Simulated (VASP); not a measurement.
# HoS4 (P6/mmm) in VASP: single point with PBE

Aim: the single point of HoS4 with PBE.

Program: VASP 6.6.1. These are calculated values, not measurements. Logs are shortened: lines on timing, memory, paths and dates and some standing lists are left out, and cuts for length are marked.

## Step 1: The cell of the first run

Symmetry: P6/mmm, No. 191, hexagonal system. The conventional cell has a = 5.460 Å, b = 5.460 Å, c = 4.904 Å, α = 90.00°, β = 90.00°, γ = 120.00°. Within 3.2 Å of Ho (site symmetry 6/mmm) lie 2 S at 2.45 Å. Within 3.7 Å of S (site symmetry mmm) lie 6 S at 2.73 Å and 4 Ho at 3.67 Å. Within 3.2 Å of S (site symmetry 6/mmm) lie 2 Ho at 2.45 Å and 6 S at 2.73 Å.

## Step 2: Single point, PBE

Contents of POSCAR:

```
HoS4
1.0
    5.4602051047      0.0000000000      0.0000000000
   -2.7301025523      4.7286763306      0.0000000000
    0.0000000000      0.0000000000      4.9037527149
Ho S
1 4
Direct
    0.0000000000      0.0000000000      0.0000000000
    0.5000000000      0.0000000000      0.5000000000
    0.0000000000      0.5000000000      0.5000000000
    0.5000000000      0.5000000000      0.5000000000
    0.0000000000      0.0000000000      0.5000000000
```

Contents of INCAR.step1:

```
SYSTEM = HoS4
  PREC = Accurate
  ENCUT = 400
  EDIFF = 1E-6
  ISMEAR = 0
  SIGMA = 0.1
  LREAL = .False.
  LASPH = .True.
  NELM = 200
  ALGO = Normal
  ISIF = 2
  LWAVE = .False.
  LCHARG = .True.
  LMAXMIX = 6
  GGA = PE
  NBANDS = 24
  GGA_COMPAT = .False.
  NEDOS = 2001
  LORBIT = 11
```

Contents of KPOINTS.step1:

```
Automatic mesh
0
Gamma
  12 12 8
  0 0 0
```

Contents of INCAR.step2:

```
SYSTEM = HoS4
  PREC = Accurate
  ENCUT = 400
  EDIFF = 1E-6
  ISMEAR = -5
  SIGMA = 0.1
  LREAL = .False.
  LASPH = .True.
  NELM = 200
  ALGO = Normal
  ISIF = 2
  LWAVE = .False.
  LCHARG = .False.
  LMAXMIX = 6
  GGA = PE
  LORBIT = 11
  NEDOS = 1001
  ICHARG = 11
  GGA_COMPAT = .False.
```

Contents of KPOINTS.step2:

```
Automatic mesh
0
Gamma
  18 18 12
  0 0 0
```

Potentials or basis: VASP PAW PBE potentials, release 64 (Ho_3, S), 4f in core.

Started as:

```bash
cat potpaw_PBE.64/Ho_3/POTCAR potpaw_PBE.64/S/POTCAR > POTCAR
cp INCAR.step1 INCAR
cp KPOINTS.step1 KPOINTS
mpirun -np 1 vasp_std > vasp.out
cp INCAR.step2 INCAR
cp KPOINTS.step2 KPOINTS
mpirun -np 1 vasp_std > vasp.out
```

OUTCAR:

```text
SYSTEM = HoS4
   PREC = Accurate
   ENCUT = 400
   EDIFF = 1E-6
   ISMEAR = -5
   LREAL = .False.
   LASPH = .True.
   NELM = 200
   ISIF = 2
   GGA = PE
   LORBIT = 11
   ICHARG = 11

 ion  position               nearest neighbor table
   1  0.000  0.000  0.000-   5 2.45   5 2.45
   2  0.500  0.000  0.500-   5 2.73   5 2.73   4 2.73   4 2.73   3 2.73   3 2.73
   3  0.000  0.500  0.500-   4 2.73   4 2.73   5 2.73   5 2.73   2 2.73   2 2.73
   4  0.500  0.500  0.500-   3 2.73   3 2.73   2 2.73   2 2.73   5 2.73   5 2.73
   5  0.000  0.000  0.500-   1 2.45   1 2.45   2 2.73   2 2.73   3 2.73   3 2.73   4 2.73   4 2.73

  LATTYP: Found a hexagonal cell.
 ALAT       =     5.4602051047
 C/A-ratio  =     0.8980894712

  Lattice vectors:

 A1 = (   5.4602051047,   0.0000000000,   0.0000000000)
 A2 = (  -2.7301025523,   4.7286763306,   0.0000000000)
 A3 = (   0.0000000000,   0.0000000000,   4.9037527149)

Analysis of symmetry for initial positions (statically):
=====================================================================
 Subroutine PRICEL returns:
 Original cell was already a primitive cell.

 Routine SETGRP: Setting up the symmetry group for a
 hexagonal supercell.

 Subroutine GETGRP returns: Found 24 space group operations
 (whereof 24 operations were pure point group operations)
 out of a pool of 24 trial point group operations.

The static configuration has the point symmetry D_6h.

Analysis of symmetry for dynamics (positions and initial velocities):
=====================================================================
 Subroutine PRICEL returns:
 Original cell was already a primitive cell.

 Routine SETGRP: Setting up the symmetry group for a
 hexagonal supercell.

 Subroutine GETGRP returns: Found 24 space group operations
 (whereof 24 operations were pure point group operations)
 out of a pool of 24 trial point group operations.

The dynamic configuration has the point symmetry D_6h.

 Subroutine INISYM returns: Found 24 space group operations
 (whereof 24 operations are pure point group operations),
 and found     1 'primitive' translations

----------------------------------------------------------------------------------------

                                     Primitive cell

  volume of cell :     126.6127

  direct lattice vectors                    reciprocal lattice vectors
     5.460205105  0.000000000  0.000000000     0.183143303  0.105737836  0.000000000
    -2.730102552  4.728676331  0.000000000     0.000000000  0.211475671  0.000000000
     0.000000000  0.000000000  4.903752715     0.000000000  0.000000000  0.203925454

  length of vectors
     5.460205105  5.460205105  4.903752715     0.211475671  0.211475671  0.203925454

  position of ions in fractional coordinates (direct lattice)
     0.000000000  0.000000000  0.000000000
     0.500000000  0.000000000  0.500000000
     0.000000000  0.500000000  0.500000000
     0.500000000  0.500000000  0.500000000
     0.000000000  0.000000000  0.500000000

  ion indices of the primitive-cell ions
   primitive index   ion index
                 1           1
                 2           2
                 3           3
                 4           4
                 5           5

----------------------------------------------------------------------------------------

 KPOINTS: Automatic mesh

Automatic generation of k-mesh.
 Grid dimensions read from file:
 generate k-points for:   18   18   12

 Generating k-lattice:

  Cartesian coordinates                     Fractional coordinates (reciprocal lattice)
     0.010174628  0.005874324  0.000000000     0.055555556 -0.000000000  0.000000000
     0.000000000  0.011748648  0.000000000     0.000000000  0.055555556  0.000000000
     0.000000000  0.000000000  0.016993788     0.000000000  0.000000000  0.083333333

  Length of vectors
     0.011748648  0.011748648  0.016993788

  Shift w.r.t. Gamma in fractional coordinates (k-lattice)
     0.000000000  0.000000000  0.000000000

 TETIRR: Found   3954 inequivalent tetrahedra from    23328

 Subroutine IBZKPT returns following result:
 ===========================================

 Found    259 irreducible k-points:

 Following reciprocal coordinates:
            Coordinates               Weight
  0.000000  0.000000  0.000000      1.000000
  0.055556 -0.000000  0.000000      6.000000
  0.111111 -0.000000  0.000000      6.000000
  0.166667 -0.000000  0.000000      6.000000
  0.222222  0.000000  0.000000      6.000000
  0.277778 -0.000000  0.000000      6.000000
[... 16 lines left out ...]
  0.333333  0.111111  0.000000     12.000000
  0.388889  0.111111  0.000000     12.000000
 [... further k-points ...]
   k-points           NKPTS =    259   k-points in BZ     NKDIM =    259   number of bands    NBANDS=     20
   number of dos      NEDOS =   1001   number of ions     NIONS =      5
   total plane-waves  NPLWV =  41472
   dimension x,y,z NGX =    36 NGY =   36 NGZ =   32
   dimension x,y,z NGXF=    72 NGYF=   72 NGZF=   64
   ions per type =               1   4
   NGX,Y,Z   is equivalent  to a cutoff of  10.96, 10.96, 10.85 a.u.
   NGXF,Y,Z  is equivalent  to a cutoff of  21.92, 21.92, 21.70 a.u.
 SYSTEM =  HoS4
   PREC   = accura    normal or accurate (medium, high low for compatibility)
   ISTART =      0    job   : 0-new  1-cont  2-samecut
   ICHARG =     11    charge: 1-file 2-atom 10-const
   ISPIN  =      1    spin polarized calculation?
   LNONCOLLINEAR =      F non collinear calculations
   LSORBIT =      F    spin-orbit coupling
   LASPH  =      T    aspherical Exc in radial PAW
   ENCUT  =  400.0 eV  29.40 Ry    5.42 a.u.   8.90  8.90  8.00*2*pi/ulx,y,z
   NELM   =    200;   NELMIN=  2; NELMDL=  0     # of ELM steps
   EDIFF  = 0.1E-05   stopping-criterion for ELM
   LREAL  =      F    real-space projection
   EDIFFG = 0.1E-04   stopping-criterion for IOM
   NSW    =      0    number of steps for IOM
   IBRION =     -1    ionic relax: 0-MD 1-quasi-New 2-CG
   NFREE  =      0    steps in history (QN), initial steepest desc. (CG)
   ISIF   =      2    stress and relaxation
   ISYM   =      2    0-nonsym 1-usesym 2-fastsym
   POTIM  = 0.5000    time-step for ionic-motion
   TEBEG  =    0.0;   TEEND  =   0.0 temperature during run
   PSTRESS=    0.0 pullay stress
   NELECT =      33.0000    total number of electrons
   NUPDOWN=      -1.0000    fix difference up-down
   EMIN   =  10.00;   EMAX   =-10.00  energy-range for DOS
   EFERMI =   0.00;   METHOD = LEGACY
   ISMEAR =    -5;   SIGMA  =   0.10  broadening in eV -4-tet -1-fermi 0-gaus
   EFERMI_NEDOS =   21; number of points for ismear=-14 and -15
   IALGO  =     38    algorithm
   IMIX   =      4    mixing-type and parameters
     AMIX     =   0.40;   BMIX     =  1.00
     AMIX_MAG =   1.60;   BMIX_MAG =  1.00
  volume/ion in A,a.u.               =      25.32       170.88
  Fermi-wavevector in a.u.,A,eV,Ry     =   1.045732  1.976147 14.878728  1.093556
  Thomas-Fermi vector in A             =   2.180540
   LORBIT       =     11    0 simple, 1 ext, 2 COOP (PROOUT), +10 PAW based schemes
   GGA     = PE    functional components
   LHFCALC =     F    Hartree Fock is set to
   AEXX    =    0.0000 exact exchange contribution
   IVDW    =     0    specifies the selected vdW correction
   LEPSILON=     F    determine dielectric tensor
   LRPA    =     F    only Hartree local field effects (RPA)
 non-spin polarized calculation
 Fermi weights with tetrahedron method with Bloechl corrections
  energy-cutoff  :      400.00
  volume of cell :      126.61
 maximum number of plane-waves:      2332
 NGX is ok and might be reduce to    36

 number of electron      33.0000016 magnetization

 Free energy of the ion-electron system (eV)
  ---------------------------------------------------
  ext. energy  EPLUGINS =         0.00000000
  ---------------------------------------------------
  free energy    TOTEN  =       -19.64148424 eV

  energy without entropy =      -19.64148424  energy(sigma->0) =      -19.64148424

 E-fermi :   3.9425     XC(G=0):  -8.9039

 val. band max:        3.9438018937   @ k =   0.0556   0.0556   0.5000
 cond. band min:       3.9284949818   @ k =   0.1667   0.0556   0.0000
 fundamental gap:     -0.0153069120
 Fermi energy:         3.9424502826

 k-point     1 :       0.0000    0.0000    0.0000
  band No.  band energies     occupation
      1     -21.9708      2.00000
      2     -21.9708      2.00000
      3     -21.7871      2.00000
      4     -11.6881      2.00000
      5      -8.4108      2.00000
      6      -7.5157      2.00000
[... 12 lines left out ...]
     19       4.6308      0.00000
     20       4.7826      0.00000

 k-point     2 :       0.0556   -0.0000    0.0000
  band No.  band energies     occupation
      1     -21.9708      2.00000
      2     -21.9708      2.00000
      3     -21.7871      2.00000
      4     -11.6719      2.00000
      5      -8.4336      2.00000
      6      -7.5605      2.00000
[... 12 lines left out ...]
     19       4.5512      0.00000
     20       4.7196      0.00000
[... 465 lines left out ...]
      3     -21.7868      2.00000
      4     -10.9130      2.00000
      5      -9.6015      2.00000
      6      -8.5332      2.00000
[... 12 lines left out ...]
     19       4.9574      0.00000
     20       5.2071      0.00000

 k-point    24 :       0.3889    0.1111    0.0000
  band No.  band energies     occupation
      1     -21.9730      2.00000
      2     -21.9716      2.00000
      3     -21.7867      2.00000
      4     -10.7524      2.00000
      5      -9.8168      2.00000
      6      -8.5772      2.00000
[... 12 lines left out ...]
     19       5.1389      0.00000
     20       5.2717      0.00000

 [... further k-points ...]

------------------------ aborting loop because EDIFF is reached ----------------------------------------

  FORCE on cell =-STRESS in cart. coord.  units (eV):
  Direction    XX          YY          ZZ          XY          YZ          ZX
  --------------------------------------------------------------------------------------
  -------------------------------------------------------------------------------------
  Total       -0.0449950     -0.0449950      0.2032708     -0.0000000      0.0000000      0.0000000
  in kB       -0.5693743     -0.5693743      2.5722222     -0.0000000      0.0000000      0.0000000
  external PRESSURE =       0.4778246 kB  Pullay stress =       0.0000000 kB

 VOLUME and BASIS-vectors are now :
 -----------------------------------------------------------------------------
  energy-cutoff  :      400.00
  volume of cell :      126.61
      direct lattice vectors                 reciprocal lattice vectors
     5.460205105  0.000000000  0.000000000     0.183143303  0.105737836  0.000000000
    -2.730102552  4.728676331  0.000000000     0.000000000  0.211475671  0.000000000
     0.000000000  0.000000000  4.903752715     0.000000000  0.000000000  0.203925454

 POSITION                                       TOTAL-FORCE (eV/Angst)
 -----------------------------------------------------------------------------------
      0.00000      0.00000      0.00000        -0.000000      0.000000      0.000000
      2.73010      0.00000      2.45188        -0.000000      0.000000      0.000000
     -1.36505      2.36434      2.45188         0.000000      0.000000      0.000000
      1.36505      2.36434      2.45188         0.000000      0.000000      0.000000
      0.00000      0.00000      2.45188         0.000000      0.000000      0.000000
 -----------------------------------------------------------------------------------
    total drift:                               -0.000000     -0.000000      0.000000

  FREE ENERGIE OF THE ION-ELECTRON SYSTEM (eV)
  ---------------------------------------------------
  free  energy   TOTEN  =       -19.6414842391 eV

  energy  without entropy=      -19.6414842391  energy(sigma->0) =      -19.64148424

 total charge

# of ion       s       p       d       tot
------------------------------------------
    1        0.260   6.545   1.039   7.844
    2        1.420   2.104   0.000   3.524
    3        1.420   2.104   0.000   3.524
    4        1.420   2.104   0.000   3.524
    5        1.395   2.323   0.000   3.718
--------------------------------------------------
tot          5.915  15.182   1.039  22.136
```

Run time: 8.3 min. Hardware: 1 thread of AMD EPYC 9R14 (Zen 4), shared host; peak memory 0.45 GiB.

What came out:

| Item | Value |
| --- | --- |
| Valence electrons inside the program's atomic spheres | Ho 7.84; S 3.52, 3.72 (each value once) |

Caveat: spin-orbit coupling is left out, which moves the levels of the heavy elements; the 4f electrons are frozen in the core, so they carry no moment and show no levels; the run has no spin polarisation; tetrahedron occupations give inexact forces and stress in metals. Spin polarisation is off, so any magnetic state and its effect on volume and gap are missing.
